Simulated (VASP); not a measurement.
# Ir4Pt3 (P4/mmm) in VASP: a series of runs

Ir4Pt3 is run at these levels: PBE, r2SCAN; tasks: single point.

Everything below comes from runs of VASP 6.6.1. Logs are shortened: lines on timing, memory, paths and dates and some standing lists are left out, and cuts for length are marked.

### Step 1. The cell of the first run

The structure is tetragonal, space group P4/mmm (No. 123). Conventional cell: a = 4.661 Å, b = 4.661 Å, c = 7.446 Å, α = 90.00°, β = 90.00°, γ = 90.00°. Ir (site symmetry mmm) has 2 Ir at 2.33 Å and 4 Pt at 2.67 Å within 3.1 Å. Within 4.4 Å of Ir (site symmetry 4/mmm) lie 12 Pt at 3.30 to 4.08 Å and 10 Ir at 3.72 to 4.39 Å. Within 3.1 Å of Ir (site symmetry 4/mmm) lie 4 Ir at 2.33 Å. Within 3.3 Å of Pt (site symmetry 4/mmm) lie 2 Pt at 2.41 Å and 4 Ir at 3.30 Å. Pt (site symmetry 4mm) has 2 Pt at 2.41 to 2.62 Å and 4 Ir at 2.67 Å within 3.2 Å.

The cell was generated, and may not be a known phase.

### Step 2. Single point, PBE

INCAR reads:

```
SYSTEM = Ir4Pt3
ALGO = Normal ; EDIFF = 1E-6
ENCUT = 500 ; GGA = PE
GGA_COMPAT = .False. ; ISIF = 2
ISMEAR = 0 ; LASPH = .True.
LCHARG = .False. ; LREAL = .False.
LWAVE = .False. ; NBANDS = 42
NELM = 120 ; PREC = Accurate
SIGMA = 0.2
```

KPOINTS reads:

```
k-points
0
Gamma
  4 4 3
  0 0 0
```

POSCAR reads:

```
Ir4Pt3
1.0
    4.6606830074      0.0000000000      0.0000000000
    0.0000000000      4.6606830074      0.0000000000
    0.0000000000      0.0000000000      7.4459941918
Ir Pt
4 3
Direct
    0.5000000000      0.0000000000      0.5000000000
    0.0000000000      0.5000000000      0.5000000000
    0.5000000000      0.5000000000      0.0000000000
    0.5000000000      0.5000000000      0.5000000000
    0.0000000000      0.0000000000      0.0000000000
    0.0000000000      0.0000000000      0.6762423918
    0.0000000000      0.0000000000      0.3237576082
```

Potentials or basis: VASP PAW PBE potentials, release 64 (Ir, Pt).

Run with:

```console
cat potpaw_PBE.64/Ir/POTCAR potpaw_PBE.64/Pt/POTCAR > POTCAR
mpirun -np 1 vasp_std > vasp.out
```

OUTCAR:

```text
SYSTEM = Ir4Pt3
   EDIFF = 1E-6
   ENCUT = 500
   GGA = PE
   ISIF = 2
   ISMEAR = 0
   LASPH = .True.
   LREAL = .False.
   NELM = 120
   PREC = Accurate

 ion  position               nearest neighbor table
   1  0.500  0.000  0.500-   4 2.33   4 2.33   7 2.67   6 2.67   6 2.67   7 2.67   2 3.30   2 3.30
                             2 3.30   2 3.30
   2  0.000  0.500  0.500-   4 2.33   4 2.33   7 2.67   6 2.67   7 2.67   6 2.67   1 3.30   1 3.30
                             1 3.30   1 3.30
   3  0.500  0.500  0.000-   5 3.30   5 3.30   5 3.30   5 3.30
   4  0.500  0.500  0.500-   1 2.33   2 2.33   1 2.33   2 2.33
   5  0.000  0.000  0.000-   6 2.41   7 2.41   3 3.30   3 3.30   3 3.30   3 3.30
   6  0.000  0.000  0.676-   5 2.41   7 2.62   1 2.67   2 2.67   2 2.67   1 2.67
   7  0.000  0.000  0.324-   5 2.41   6 2.62   1 2.67   2 2.67   2 2.67   1 2.67

  LATTYP: Found a simple tetragonal cell.
 ALAT       =     4.6606830074
 C/A-ratio  =     1.5976186709

  Lattice vectors:

 A1 = (   4.6606830074,   0.0000000000,   0.0000000000)
 A2 = (   0.0000000000,   4.6606830074,   0.0000000000)
 A3 = (   0.0000000000,   0.0000000000,   7.4459941918)

Analysis of symmetry for initial positions (statically):
=====================================================================
 Subroutine PRICEL returns:
 Original cell was already a primitive cell.

 Routine SETGRP: Setting up the symmetry group for a
 simple tetragonal supercell.

 Subroutine GETGRP returns: Found 16 space group operations
 (whereof 16 operations were pure point group operations)
 out of a pool of 16 trial point group operations.

The static configuration has the point symmetry D_4h.

Analysis of symmetry for dynamics (positions and initial velocities):
=====================================================================
 Subroutine PRICEL returns:
 Original cell was already a primitive cell.

 Routine SETGRP: Setting up the symmetry group for a
 simple tetragonal supercell.

 Subroutine GETGRP returns: Found 16 space group operations
 (whereof 16 operations were pure point group operations)
 out of a pool of 16 trial point group operations.

The dynamic configuration has the point symmetry D_4h.

 Subroutine INISYM returns: Found 16 space group operations
 (whereof 16 operations are pure point group operations),
 and found     1 'primitive' translations

----------------------------------------------------------------------------------------

                                     Primitive cell

  volume of cell :     161.7416

  direct lattice vectors                    reciprocal lattice vectors
     4.660683007  0.000000000  0.000000000     0.214560827  0.000000000  0.000000000
     0.000000000  4.660683007  0.000000000     0.000000000  0.214560827  0.000000000
     0.000000000  0.000000000  7.445994192     0.000000000  0.000000000  0.134300400

  length of vectors
     4.660683007  4.660683007  7.445994192     0.214560827  0.214560827  0.134300400

  position of ions in fractional coordinates (direct lattice)
     0.500000000  0.000000000  0.500000000
     0.000000000  0.500000000  0.500000000
     0.500000000  0.500000000  0.000000000
     0.500000000  0.500000000  0.500000000
     0.000000000  0.000000000  0.000000000
     0.000000000  0.000000000  0.676242392
     0.000000000  0.000000000  0.323757608

  ion indices of the primitive-cell ions
   primitive index   ion index
                 1           1
                 2           2
                 3           3
                 4           4
                 5           5
                 6           6
                 7           7

----------------------------------------------------------------------------------------

 KPOINTS: k-points

Automatic generation of k-mesh.
 Grid dimensions read from file:
 generate k-points for:    4    4    3

 Generating k-lattice:

  Cartesian coordinates                     Fractional coordinates (reciprocal lattice)
     0.053640207  0.000000000  0.000000000     0.250000000  0.000000000  0.000000000
     0.000000000  0.053640207  0.000000000     0.000000000  0.250000000  0.000000000
     0.000000000  0.000000000  0.044766800     0.000000000  0.000000000  0.333333333

  Length of vectors
     0.053640207  0.053640207  0.044766800

  Shift w.r.t. Gamma in fractional coordinates (k-lattice)
     0.000000000  0.000000000  0.000000000

 Subroutine IBZKPT returns following result:
 ===========================================

 Found     12 irreducible k-points:

 Following reciprocal coordinates:
            Coordinates               Weight
  0.000000  0.000000  0.000000      1.000000
  0.250000  0.000000  0.000000      4.000000
  0.500000  0.000000  0.000000      2.000000
  0.250000  0.250000  0.000000      4.000000
  0.500000  0.250000  0.000000      4.000000
  0.500000  0.500000  0.000000      1.000000
  0.000000  0.000000  0.333333      2.000000
  0.250000  0.000000  0.333333      8.000000
  0.500000  0.000000  0.333333      4.000000
  0.250000  0.250000  0.333333      8.000000
  0.500000  0.250000  0.333333      8.000000
  0.500000  0.500000  0.333333      2.000000
   k-points           NKPTS =     12   k-points in BZ     NKDIM =     12   number of bands    NBANDS=     42
   number of dos      NEDOS =    301   number of ions     NIONS =      7
   total plane-waves  NPLWV =  69984
   dimension x,y,z NGX =    36 NGY =   36 NGZ =   54
   dimension x,y,z NGXF=    72 NGYF=   72 NGZF=  108
   ions per type =               4   3
   NGX,Y,Z   is equivalent  to a cutoff of  12.84, 12.84, 12.06 a.u.
   NGXF,Y,Z  is equivalent  to a cutoff of  25.68, 25.68, 24.11 a.u.
 SYSTEM =  Ir4Pt3
   PREC   = accura    normal or accurate (medium, high low for compatibility)
   ISTART =      0    job   : 0-new  1-cont  2-samecut
   ICHARG =      2    charge: 1-file 2-atom 10-const
   ISPIN  =      1    spin polarized calculation?
   LNONCOLLINEAR =      F non collinear calculations
   LSORBIT =      F    spin-orbit coupling
   LASPH  =      T    aspherical Exc in radial PAW
   ENCUT  =  500.0 eV  36.75 Ry    6.06 a.u.   8.50  8.50 13.58*2*pi/ulx,y,z
   NELM   =    120;   NELMIN=  2; NELMDL= -5     # of ELM steps
   EDIFF  = 0.1E-05   stopping-criterion for ELM
   LREAL  =      F    real-space projection
   EDIFFG = 0.1E-04   stopping-criterion for IOM
   NSW    =      0    number of steps for IOM
   IBRION =     -1    ionic relax: 0-MD 1-quasi-New 2-CG
   NFREE  =      0    steps in history (QN), initial steepest desc. (CG)
   ISIF   =      2    stress and relaxation
   ISYM   =      2    0-nonsym 1-usesym 2-fastsym
   POTIM  = 0.5000    time-step for ionic-motion
   TEBEG  =    0.0;   TEEND  =   0.0 temperature during run
   PSTRESS=    0.0 pullay stress
   NELECT =      66.0000    total number of electrons
   NUPDOWN=      -1.0000    fix difference up-down
   EMIN   =  10.00;   EMAX   =-10.00  energy-range for DOS
   EFERMI =   0.00;   METHOD = LEGACY
   ISMEAR =     0;   SIGMA  =   0.20  broadening in eV -4-tet -1-fermi 0-gaus
   EFERMI_NEDOS =   21; number of points for ismear=-14 and -15
   IALGO  =     38    algorithm
   IMIX   =      4    mixing-type and parameters
     AMIX     =   0.40;   BMIX     =  1.00
     AMIX_MAG =   1.60;   BMIX_MAG =  1.00
  volume/ion in A,a.u.               =      23.11       155.93
  Fermi-wavevector in a.u.,A,eV,Ry     =   1.214271  2.294639 20.061157  1.474453
  Thomas-Fermi vector in A             =   2.349696
   LORBIT       =      0    0 simple, 1 ext, 2 COOP (PROOUT), +10 PAW based schemes
   GGA     = PE    functional components
   LHFCALC =     F    Hartree Fock is set to
   AEXX    =    0.0000 exact exchange contribution
   IVDW    =     0    specifies the selected vdW correction
   LEPSILON=     F    determine dielectric tensor
   LRPA    =     F    only Hartree local field effects (RPA)
 non-spin polarized calculation
 Gauss-broadening in eV      SIGMA  =   0.20
  energy-cutoff  :      500.00
  volume of cell :      161.74
 maximum number of plane-waves:      4120
 NGX is ok and might be reduce to    36

 number of electron      65.9999990 magnetization

 Free energy of the ion-electron system (eV)
  ---------------------------------------------------
  ext. energy  EPLUGINS =         0.00000000
  ---------------------------------------------------
  free energy    TOTEN  =       -41.23336531 eV

  energy without entropy =      -40.90252169  energy(sigma->0) =      -41.06794350

 E-fermi :   4.4627     XC(G=0): -10.7114

 val. band max:        4.4625417737   @ k =   0.0000   0.0000   0.0000
 cond. band min:       4.4743993975   @ k =   0.2500   0.0000   0.3333
 fundamental gap:      0.0118576238
 Fermi energy:         4.4626651481

 k-point     1 :       0.0000    0.0000    0.0000
  band No.  band energies     occupation
      1      -4.4120      2.00000
      2      -3.0142      2.00000
      3      -2.8289      2.00000
      4      -2.6930      2.00000
      5      -0.8254      2.00000
      6      -0.6370      2.00000
[... 34 lines left out ...]
     41       8.2914      0.00000
     42       9.3726      0.00000

 k-point     2 :       0.2500    0.0000    0.0000
  band No.  band energies     occupation
      1      -3.9244      2.00000
      2      -2.8472      2.00000
      3      -2.4323      2.00000
      4      -2.0417      2.00000
      5      -0.7011      2.00000
      6      -0.6619      2.00000
[... 34 lines left out ...]
     41       7.5089      0.00000
     42       8.6897      0.00000

 k-point     3 :       0.5000    0.0000    0.0000
  band No.  band energies     occupation
      1      -3.2880      2.00000
      2      -2.9903      2.00000
      3      -1.8320      2.00000
      4      -1.5125      2.00000
      5      -0.7287      2.00000
      6      -0.6884      2.00000
[... 357 lines left out ...]
      4      -1.5554      2.00000
      5      -0.6239      2.00000
      6      -0.3741      2.00000
[... 34 lines left out ...]
     41       7.1118      0.00000
     42       7.8804      0.00000

 k-point    12 :       0.5000    0.5000    0.3333
  band No.  band energies     occupation
      1      -1.9748      2.00000
      2      -1.9748      2.00000
      3      -1.8504      2.00000
      4      -0.3916      2.00000
      5      -0.3308      2.00000
      6       0.0541      2.00000
[... 34 lines left out ...]
     41       6.6975      0.00000
     42       6.6975      0.00000

------------------------ aborting loop because EDIFF is reached ----------------------------------------

  FORCE on cell =-STRESS in cart. coord.  units (eV):
  Direction    XX          YY          ZZ          XY          YZ          ZX
  --------------------------------------------------------------------------------------
  -------------------------------------------------------------------------------------
  Total       -0.0857467     -0.0857467     -0.2634941      0.0000000      0.0000000      0.0000000
  in kB       -0.8493880     -0.8493880     -2.6101150      0.0000000      0.0000000      0.0000000
  external PRESSURE =      -1.4362970 kB  Pullay stress =       0.0000000 kB

 VOLUME and BASIS-vectors are now :
 -----------------------------------------------------------------------------
  energy-cutoff  :      500.00
  volume of cell :      161.74
      direct lattice vectors                 reciprocal lattice vectors
     4.660683007  0.000000000  0.000000000     0.214560827  0.000000000  0.000000000
     0.000000000  4.660683007  0.000000000     0.000000000  0.214560827  0.000000000
     0.000000000  0.000000000  7.445994192     0.000000000  0.000000000  0.134300400

 POSITION                                       TOTAL-FORCE (eV/Angst)
 -----------------------------------------------------------------------------------
      2.33034      0.00000      3.72300        -0.000000     -0.000000      0.000000
      0.00000      2.33034      3.72300        -0.000000     -0.000000      0.000000
      2.33034      2.33034      0.00000        -0.000000     -0.000000      0.000000
      2.33034      2.33034      3.72300        -0.000000     -0.000000      0.000000
      0.00000      0.00000      0.00000        -0.000000     -0.000000      0.000000
      0.00000      0.00000      5.03530         0.000000      0.000000      0.066247
      0.00000      0.00000      2.41070        -0.000000     -0.000000     -0.066247
 -----------------------------------------------------------------------------------
    total drift:                                0.000000      0.000000      0.000000

  FREE ENERGIE OF THE ION-ELECTRON SYSTEM (eV)
  ---------------------------------------------------
  free  energy   TOTEN  =       -41.2333653072 eV

  energy  without entropy=      -40.9025216907  energy(sigma->0) =      -41.06794350
```

Wall time 81 s (1 thread of Intel Xeon 8481C, shared host); peak memory 0.28 GiB.

Results:

```yaml
Free_energy: -41.2334 eV
Pressure: -0.1 GPa
Largest_force: 0.066 eV/Å
Band_gap_on_the_k_mesh: zero (bands 33 and 34 overlap by 0.77 eV)
```

Forces on the atoms (eV/Å):
```
Ir   0.000  0.000  0.000
Ir   0.000  0.000  0.000
Ir   0.000  0.000  0.000
Ir   0.000  0.000  0.000
Pt   0.000  0.000  0.000
Pt   0.000  0.000  0.066
Pt   0.000  0.000 -0.066
```

Stress tensor (GPa, compression positive):
```
-0.08  0.00  0.00
 0.00 -0.08  0.00
 0.00  0.00 -0.26
```

Levels at points of the mesh, in eV from the Fermi level:
| k point | band 30 | band 31 | band 32 | band 33 | band 34 | band 35 | band 36 | band 37 |
| --- | --- | --- | --- | --- | --- | --- | --- | --- |
| (0.00, 0.00, 0.00) | 0.14 | 0.18 | 0.18 | 0.42 | 0.50 | 1.15 | 1.15 | 1.52 |
| (0.50, 0.00, 0.00) | -0.43 | -0.27 | -0.23 | -0.20 | -0.01 | 0.19 | 0.29 | 0.53 |
| (0.50, 0.50, 0.00) | -0.91 | -0.56 | -0.56 | -0.19 | -0.15 | -0.15 | 0.03 | 0.03 |

Caveat: spin-orbit coupling is left out, which moves the levels of the heavy elements.

### Step 3. Single point, r2SCAN

This run uses another cell than the first one, of 17.50 Å³/atom.

POSCAR reads:

```
Ir4Pt3
1.0
    3.6902127336      0.0000000000      0.0000000000
    0.0000000000      3.6902127336      0.0000000000
    0.0000000000      0.0000000000      8.9971743934
Ir Pt
4 3
Direct
    0.0000000000      0.5000000000      0.7866092528
    0.5000000000      0.0000000000      0.7866092528
    0.0000000000      0.5000000000      0.2133907472
    0.5000000000      0.0000000000      0.2133907472
    0.0000000000      0.5000000000      0.5000000000
    0.5000000000      0.0000000000      0.5000000000
    0.0000000000      0.0000000000      0.0000000000
```

INCAR.step1 reads:

```
SYSTEM = Ir4Pt3
  PREC = Accurate
  ENCUT = 550
  ISMEAR = 0
  SIGMA = 0.1
  LREAL = .False.
  LASPH = .True.
  NELM = 120
  NBANDS = 42
  GGA = PE
  ALGO = Normal
  EDIFF = 1E-5
  LWAVE = .True.
  LCHARG = .False.
  GGA_COMPAT = .False.
```

INCAR.step2 reads:

```
SYSTEM = Ir4Pt3
  PREC = Accurate
  ENCUT = 550
  EDIFF = 1E-6
  ISMEAR = 0
  SIGMA = 0.1
  LREAL = .False.
  LASPH = .True.
  NELM = 120
  ALGO = Normal
  ISIF = 2
  LWAVE = .False.
  LCHARG = .False.
  METAGGA = R2SCAN
  LMIXTAU = .True.
  NBANDS = 42
  ISTART = 1
  GGA_COMPAT = .False.
```

KPOINTS reads:

```
regular mesh
0
Gamma
  8 8 4
  0 0 0
```

Potentials or basis: VASP PAW PBE potentials, release 64 (Ir, Pt).

Run with:

```console
cat potpaw_PBE.64/Ir/POTCAR potpaw_PBE.64/Pt/POTCAR > POTCAR
cp INCAR.step1 INCAR
mpirun -np 1 vasp_std > vasp.out
cp INCAR.step2 INCAR
mpirun -np 1 vasp_std > vasp.out
```

Wall time 20 min (1 thread of Oxide Virtual Turin-like, shared host); peak memory 0.34 GiB.

Results (log left out):

- Free energy: -359.5555 eV
- Pressure: -4.3 GPa
- Largest force: 0.013 eV/Å
- Band gap on the k mesh: zero (bands 33 and 34 overlap by 2.18 eV)

Forces in eV/Å, atoms in the order of the input:
```
Ir   0.000  0.000  0.013
Ir   0.000  0.000  0.013
Ir   0.000  0.000 -0.013
Ir   0.000  0.000 -0.013
Pt   0.000  0.000  0.000
Pt   0.000  0.000  0.000
Pt   0.000  0.000  0.000
```

Stress tensor (GPa, compression positive):
```
-4.15  0.00  0.00
 0.00 -4.15  0.00
 0.00  0.00 -4.65
```

Levels at points of the mesh, in eV from the Fermi level:
```csv
k point,band 28,band 29,band 30,band 31,band 32,band 33,band 34,band 35,band 36,band 37
"(0.00, 0.00, 0.00)",-0.44,-0.44,0.21,0.95,0.95,1.13,1.14,1.60,2.01,2.25
"(0.50, 0.00, 0.00)",-1.90,-1.84,-1.41,-1.41,-1.34,-0.94,-0.85,-0.81,-0.80,-0.44
"(0.50, 0.50, 0.00)",-0.84,-0.55,-0.55,-0.25,-0.25,0.15,0.44,0.74,0.88,0.99
"(0.00, 0.00, 0.50)",0.21,0.23,0.23,0.39,0.39,0.43,1.14,1.24,1.58,2.01
"(0.50, 0.00, 0.50)",-1.72,-1.66,-1.41,-1.38,-1.17,-1.06,-1.04,-0.73,-0.35,-0.28
"(0.50, 0.50, 0.50)",-0.97,-0.97,-0.34,-0.15,0.21,0.48,0.69,0.80,1.24,2.13
```

Caveat: the cell stands under tension; the PAW data sets were made with another functional, which shifts forces and pressure a little; spin-orbit coupling is left out, which moves the levels of the heavy elements.
